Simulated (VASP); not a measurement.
# ZrAl2Te4 (I-4) in VASP: single point with r2SCAN

Aim: the single point of ZrAl2Te4 with r2SCAN.

Everything below comes from runs of VASP 6.6.1. Logs are shortened: lines on timing, memory, paths and dates and some standing lists are left out, and cuts for length are marked.

## (1) The cell of the first run

Symmetry: I-4, No. 82, tetragonal system. Conventional cell: a = 5.499 Å, b = 5.499 Å, c = 11.304 Å, α = 90.00°, β = 90.00°, γ = 90.00°. Within 3.3 Å of Al (site symmetry -4) lie 4 Te at 2.50 Å. Within 3.3 Å of Al (site symmetry -4) lie 4 Te at 2.52 Å. Within 3.5 Å of Zr (site symmetry -4) lie 4 Te at 2.67 Å. Within 3.4 Å of Te (site symmetry 1) lie 2 Al at 2.50 to 2.52 Å and 1 Zr at 2.67 Å and 3 Te at 3.29 to 3.31 Å.

## (2) Single point, r2SCAN

The input, POSCAR:

```
ZrAl2Te4
1.0
    0.0000000000      5.4991017581      0.0000000000
    5.4991017581      0.0000000000      0.0000000000
    2.7495508790      2.7495508790     -5.6520622125
Al Zr Te
2 1 4
Direct
    0.5000000000      0.5000000000      0.0000000000
    0.7500000000      0.2500000000      0.5000000000
    0.0000000000      0.0000000000      0.0000000000
    0.3743321720      0.4498983992      0.7046721704
    0.5501016008      0.0790043423      0.2953278296
    0.9209956577      0.8454294304      0.7046721704
    0.1545705696      0.6256678280      0.2953278296
```

The input, INCAR.step1:

```
SYSTEM = ZrAl2Te4
ALGO = Normal ; EDIFF = 1E-5
ENCUT = 550 ; GGA = PE
GGA_COMPAT = .False. ; ISMEAR = -1
LASPH = .True. ; LCHARG = .False.
LREAL = .False. ; LWAVE = .True.
NBANDS = 30 ; NELM = 120
PREC = Accurate ; SIGMA = 0.134
```

The input, INCAR.step2:

```
SYSTEM = ZrAl2Te4
ALGO = Normal ; EDIFF = 1E-6
ENCUT = 550 ; GGA_COMPAT = .False.
ISIF = 2 ; ISMEAR = -1
ISTART = 1 ; LASPH = .True.
LCHARG = .False. ; LMIXTAU = .True.
LREAL = .False. ; LWAVE = .False.
METAGGA = R2SCAN ; NBANDS = 30
NELM = 120 ; PREC = Accurate
SIGMA = 0.134
```

The input, KPOINTS:

```
k-points
0
Gamma
  5 5 5
  0 0 0
```

Potentials or basis: VASP PAW PBE potentials, release 64 (Al, Zr_sv, Te).

Started as:

```console
$ cat potpaw_PBE.64/Al/POTCAR potpaw_PBE.64/Zr_sv/POTCAR potpaw_PBE.64/Te/POTCAR > POTCAR
$ cp INCAR.step1 INCAR
$ mpirun -np 1 vasp_std > vasp.out
$ cp INCAR.step2 INCAR
$ mpirun -np 1 vasp_std > vasp.out
```

OUTCAR:

```text
SYSTEM = ZrAl2Te4
   EDIFF = 1E-6
   ENCUT = 550
   ISIF = 2
   ISMEAR = -1
   ISTART = 1
   LASPH = .True.
   LREAL = .False.
   METAGGA = R2SCAN
   NELM = 120
   PREC = Accurate

 ion  position               nearest neighbor table
   1  0.500  0.500  0.000-   4 2.50   7 2.50   5 2.50   6 2.50
   2  0.750  0.250  0.500-   4 2.52   7 2.52   5 2.52   6 2.52
   3  0.000  0.000  0.000-   6 2.67   5 2.67   7 2.67   4 2.67
   4  0.374  0.450  0.705-   1 2.50   2 2.52   3 2.67   5 3.29   7 3.29   6 3.31
   5  0.550  0.079  0.295-   1 2.50   2 2.52   3 2.67   6 3.29   4 3.29   7 3.31
   6  0.921  0.845  0.705-   1 2.50   2 2.52   3 2.67   5 3.29   7 3.29   4 3.31
   7  0.155  0.626  0.295-   1 2.50   2 2.52   3 2.67   6 3.29   4 3.29   5 3.31

  LATTYP: Found a body centered tetragonal cell.
 ALAT       =     5.4991017581
 C/A-ratio  =     2.0556310689

  Lattice vectors:

 A1 = (  -2.7495508790,   2.7495508791,   5.6520622125)
 A2 = (   2.7495508791,  -2.7495508790,   5.6520622125)
 A3 = (   2.7495508790,   2.7495508790,  -5.6520622125)

Analysis of symmetry for initial positions (statically):
=====================================================================
 Subroutine PRICEL returns:
 Original cell was already a primitive cell.

 Routine SETGRP: Setting up the symmetry group for a
 body centered tetragonal supercell.

 Subroutine GETGRP returns: Found  4 space group operations
 (whereof  4 operations were pure point group operations)
 out of a pool of 16 trial point group operations.

The static configuration has the point symmetry S_4 .

Analysis of symmetry for dynamics (positions and initial velocities):
=====================================================================
 Subroutine PRICEL returns:
 Original cell was already a primitive cell.

 Routine SETGRP: Setting up the symmetry group for a
 body centered tetragonal supercell.

 Subroutine GETGRP returns: Found  4 space group operations
 (whereof  4 operations were pure point group operations)
 out of a pool of 16 trial point group operations.

The dynamic configuration has the point symmetry S_4 .

 Subroutine INISYM returns: Found  4 space group operations
 (whereof  4 operations are pure point group operations),
 and found     1 'primitive' translations

----------------------------------------------------------------------------------------

                                     Primitive cell

  volume of cell :     170.9190

  direct lattice vectors                    reciprocal lattice vectors
     0.000000000  5.499101758  0.000000000     0.000000000  0.181847881  0.088463287
     5.499101758  0.000000000  0.000000000     0.181847881  0.000000000  0.088463287
     2.749550879  2.749550879 -5.652062212     0.000000000  0.000000000 -0.176926573

  length of vectors
     5.499101758  5.499101758  6.860456787     0.202223650  0.202223650  0.176926573

  position of ions in fractional coordinates (direct lattice)
     0.500000000  0.500000000  0.000000000
     0.750000000  0.250000000  0.500000000
     0.000000000  0.000000000  0.000000000
     0.374332172  0.449898399  0.704672170
     0.550101601  0.079004342  0.295327830
     0.920995658  0.845429430  0.704672170
     0.154570570  0.625667828  0.295327830

  ion indices of the primitive-cell ions
   primitive index   ion index
                 1           1
                 2           2
                 3           3
                 4           4
                 5           5
                 6           6
                 7           7

----------------------------------------------------------------------------------------

 KPOINTS: k-points

Automatic generation of k-mesh.
 Grid dimensions read from file:
 generate k-points for:    5    5    5

 Generating k-lattice:

  Cartesian coordinates                     Fractional coordinates (reciprocal lattice)
     0.000000000  0.036369576  0.017692657     0.200000000  0.000000000  0.000000000
     0.036369576  0.000000000  0.017692657     0.000000000  0.200000000  0.000000000
     0.000000000  0.000000000 -0.035385315     0.000000000  0.000000000  0.200000000

  Length of vectors
     0.040444730  0.040444730  0.035385315

  Shift w.r.t. Gamma in fractional coordinates (k-lattice)
     0.000000000  0.000000000  0.000000000

 Subroutine IBZKPT returns following result:
 ===========================================

 Found     21 irreducible k-points:

 Following reciprocal coordinates:
            Coordinates               Weight
  0.000000  0.000000  0.000000      1.000000
  0.200000  0.000000 -0.000000      8.000000
  0.400000  0.000000 -0.000000      8.000000
  0.200000  0.200000 -0.000000      8.000000
  0.400000  0.200000  0.000000      8.000000
 -0.200000 -0.400000  0.000000      8.000000
[... 13 lines left out ...]
  0.000000  0.000000  0.400000      2.000000
 -0.200000  0.000000  0.400000      4.000000
   k-points           NKPTS =     21   k-points in BZ     NKDIM =     21   number of bands    NBANDS=     30
   number of dos      NEDOS =    301   number of ions     NIONS =      7
   total plane-waves  NPLWV =  95256
   dimension x,y,z NGX =    42 NGY =   42 NGZ =   54
   dimension x,y,z NGXF=    84 NGYF=   84 NGZF=  108
   ions per type =               2   1   4
   NGX,Y,Z   is equivalent  to a cutoff of  12.70, 12.70, 13.09 a.u.
   NGXF,Y,Z  is equivalent  to a cutoff of  25.39, 25.39, 26.17 a.u.
 SYSTEM =  ZrAl2Te4
   PREC   = accura    normal or accurate (medium, high low for compatibility)
   ISTART =      1    job   : 0-new  1-cont  2-samecut
   ICHARG =      0    charge: 1-file 2-atom 10-const
   ISPIN  =      1    spin polarized calculation?
   LNONCOLLINEAR =      F non collinear calculations
   LSORBIT =      F    spin-orbit coupling
   LASPH  =      T    aspherical Exc in radial PAW
   ENCUT  =  550.0 eV  40.42 Ry    6.36 a.u.  10.52 10.52 13.12*2*pi/ulx,y,z
   NELM   =    120;   NELMIN=  2; NELMDL=  0     # of ELM steps
   EDIFF  = 0.1E-05   stopping-criterion for ELM
   LREAL  =      F    real-space projection
   EDIFFG = 0.1E-04   stopping-criterion for IOM
   NSW    =      0    number of steps for IOM
   IBRION =     -1    ionic relax: 0-MD 1-quasi-New 2-CG
   NFREE  =      0    steps in history (QN), initial steepest desc. (CG)
   ISIF   =      2    stress and relaxation
   ISYM   =      2    0-nonsym 1-usesym 2-fastsym
   POTIM  = 0.5000    time-step for ionic-motion
   TEBEG  =    0.0;   TEEND  =   0.0 temperature during run
   PSTRESS=    0.0 pullay stress
   NELECT =      42.0000    total number of electrons
   NUPDOWN=      -1.0000    fix difference up-down
   EMIN   =  10.00;   EMAX   =-10.00  energy-range for DOS
   EFERMI =   0.00;   METHOD = LEGACY
   ISMEAR =    -1;   SIGMA  =   0.13  broadening in eV -4-tet -1-fermi 0-gaus
   EFERMI_NEDOS =   21; number of points for ismear=-14 and -15
   IALGO  =     38    algorithm
   IMIX   =      4    mixing-type and parameters
     AMIX     =   0.40;   BMIX     =  1.00
     AMIX_MAG =   1.60;   BMIX_MAG =  1.00
  volume/ion in A,a.u.               =      24.42       164.77
  Fermi-wavevector in a.u.,A,eV,Ry     =   1.025403  1.937730 14.305855  1.051451
  Thomas-Fermi vector in A             =   2.159241
   LORBIT       =      0    0 simple, 1 ext, 2 COOP (PROOUT), +10 PAW based schemes
   METAGGA = R2SCAN    functional components
   LHFCALC =     F    Hartree Fock is set to
   AEXX    =    0.0000 exact exchange contribution
   IVDW    =     0    specifies the selected vdW correction
   LEPSILON=     F    determine dielectric tensor
   LRPA    =     F    only Hartree local field effects (RPA)
 non-spin polarized calculation
  energy-cutoff  :      550.00
  volume of cell :      170.92
 maximum number of plane-waves:      5058
 NGX is ok and might be reduce to    42

 number of electron      42.0000001 magnetization

 Free energy of the ion-electron system (eV)
  ---------------------------------------------------
  ext. energy  EPLUGINS =         0.00000000
  ---------------------------------------------------
  free energy    TOTEN  =      -137.86849631 eV

  energy without entropy =     -137.58722328  energy(sigma->0) =     -137.72785979

 E-fermi :   8.9359     XC(G=0): -10.4168

 val. band max:        8.9070070186   @ k =   0.4000   0.4000   0.2000
 cond. band min:       8.9614101047   @ k =   0.4000   0.4000  -0.0000
 fundamental gap:      0.0544030861
 Fermi energy:         8.9358845954

 k-point     1 :       0.0000    0.0000    0.0000
  band No.  band energies     occupation
      1     -42.3383      2.00000
      2     -19.8611      2.00000
      3     -19.8611      2.00000
      4     -19.8141      2.00000
      5      -6.2686      2.00000
      6      -3.7268      2.00000
[... 22 lines left out ...]
     29      12.4538      0.00000
     30      12.4538      0.00000

 k-point     2 :       0.2000    0.0000   -0.0000
  band No.  band energies     occupation
      1     -42.3383      2.00000
      2     -19.8619      2.00000
      3     -19.8611      2.00000
      4     -19.8141      2.00000
      5      -6.0731      2.00000
      6      -3.9626      2.00000
[... 22 lines left out ...]
     29      12.4280      0.00000
     30      12.8501      0.00000

 k-point     3 :       0.4000    0.0000   -0.0000
  band No.  band energies     occupation
      1     -42.3383      2.00000
      2     -19.8631      2.00000
      3     -19.8610      2.00000
      4     -19.8141      2.00000
      5      -5.5521      2.00000
      6      -4.6336      2.00000
[... 22 lines left out ...]
     29      12.3988      0.00000
     30      13.2122      0.00000

 k-point     4 :       0.2000    0.2000   -0.0000
  band No.  band energies     occupation
      1     -42.3383      2.00000
      2     -19.8619      2.00000
      3     -19.8618      2.00000
      4     -19.8141      2.00000
      5      -5.8248      2.00000
      6      -4.1097      2.00000
[... 22 lines left out ...]
     29      12.6416      0.00000
     30      12.8420      0.00000

 k-point     5 :       0.4000    0.2000    0.0000
  band No.  band energies     occupation
      1     -42.3383      2.00000
      2     -19.8630      2.00000
      3     -19.8617      2.00000
      4     -19.8140      2.00000
      5      -5.3138      2.00000
      6      -4.6406      2.00000
[... 22 lines left out ...]
     29      12.3245      0.00000
     30      12.8899      0.00000
[... 427 lines left out ...]
     29      12.3817      0.00000
     30      12.8875      0.00000

 k-point    19 :      -0.2000   -0.2000    0.2000
  band No.  band energies     occupation
      1     -42.3383      2.00000
      2     -19.8618      2.00000
      3     -19.8618      2.00000
      4     -19.8144      2.00000
      5      -5.5269      2.00000
      6      -4.5403      2.00000
[... 22 lines left out ...]
     29      12.5542      0.00000
     30      12.7554      0.00000

 k-point    20 :       0.0000    0.0000    0.4000
  band No.  band energies     occupation
      1     -42.3383      2.00000
      2     -19.8612      2.00000
      3     -19.8612      2.00000
      4     -19.8148      2.00000
      5      -5.7984      2.00000
      6      -4.6514      2.00000
[... 22 lines left out ...]
     29      12.3697      0.00000
     30      12.5995      0.00000

 k-point    21 :      -0.2000    0.0000    0.4000
  band No.  band energies     occupation
      1     -42.3383      2.00000
      2     -19.8619      2.00000
      3     -19.8611      2.00000
      4     -19.8146      2.00000
      5      -5.5743      2.00000
      6      -4.7095      2.00000
[... 22 lines left out ...]
     29      12.4890      0.00000
     30      12.8603      0.00000

------------------------ aborting loop because EDIFF is reached ----------------------------------------

  FORCE on cell =-STRESS in cart. coord.  units (eV):
  Direction    XX          YY          ZZ          XY          YZ          ZX
  --------------------------------------------------------------------------------------
  -------------------------------------------------------------------------------------
  Total       21.3675145     21.3675145     21.3797482      0.0000011      0.0000000      0.0000000
  in kB      200.2968609    200.2968609    200.4115388      0.0000098      0.0000000      0.0000000
  external PRESSURE =     200.3350869 kB  Pullay stress =       0.0000000 kB

 VOLUME and BASIS-vectors are now :
 -----------------------------------------------------------------------------
  energy-cutoff  :      550.00
  volume of cell :      170.92
      direct lattice vectors                 reciprocal lattice vectors
     0.000000000  5.499101758  0.000000000     0.000000000  0.181847881  0.088463287
     5.499101758  0.000000000  0.000000000     0.181847881  0.000000000  0.088463287
     2.749550879  2.749550879 -5.652062212     0.000000000  0.000000000 -0.176926573

 POSITION                                       TOTAL-FORCE (eV/Angst)
 -----------------------------------------------------------------------------------
      2.74955      2.74955      0.00000        -0.000000      0.000000      0.000000
      2.74955      5.49910     -2.82603        -0.000000      0.000000      0.000000
      0.00000      0.00000      0.00000         0.000000      0.000000      0.000000
      4.41157      3.99602     -3.98285         0.004670     -0.006812      0.003837
      1.24647      3.83708     -1.66921        -0.006812     -0.004670     -0.003837
      6.58663      7.00218     -3.98285        -0.004670      0.006812      0.003837
      4.25263      1.66202     -1.66921         0.006812      0.004670     -0.003837
 -----------------------------------------------------------------------------------
    total drift:                               -0.000111     -0.000196     -0.000053

  FREE ENERGIE OF THE ION-ELECTRON SYSTEM (eV)
  ---------------------------------------------------
  free  energy   TOTEN  =      -137.8684963058 eV

  energy  without entropy=     -137.5872232754  energy(sigma->0) =     -137.72785979
```

Run time: 6.5 min. Hardware: 1 thread of Intel Xeon (Emerald Rapids), shared host; peak memory 0.4 GiB.

Results:

| Item | Value |
| --- | --- |
| Free energy | -137.8685 eV |
| Pressure | 20.0 GPa |
| Largest force | 0.009 eV/Å |
| Band gap on the k mesh | zero (bands 21 and 22 overlap by 0.98 eV) |

Forces on the atoms (eV/Å):
```
Al   0.000  0.000  0.000
Al   0.000  0.000  0.000
Zr   0.000  0.000  0.000
Te   0.005 -0.007  0.004
Te  -0.007 -0.005 -0.004
Te  -0.005  0.007  0.004
Te   0.007  0.005 -0.004
```

Levels at points of the mesh, in eV from the Fermi level:
```tsv
k point	band 17	band 18	band 19	band 20	band 21	band 22	band 23	band 24	band 25	band 26
(0.00, 0.00, 0.00)	-3.85	-2.27	-2.16	-2.16	-1.07	-0.65	1.02	1.02	1.15	1.72
```

Caveat: the cell stands under pressure; the PAW data sets were made with another functional, which shifts forces and pressure a little; spin-orbit coupling is left out, which moves the levels of the heavy elements.

The gap in the log of VASP goes by the Fermi energy; the results here count the filled bands.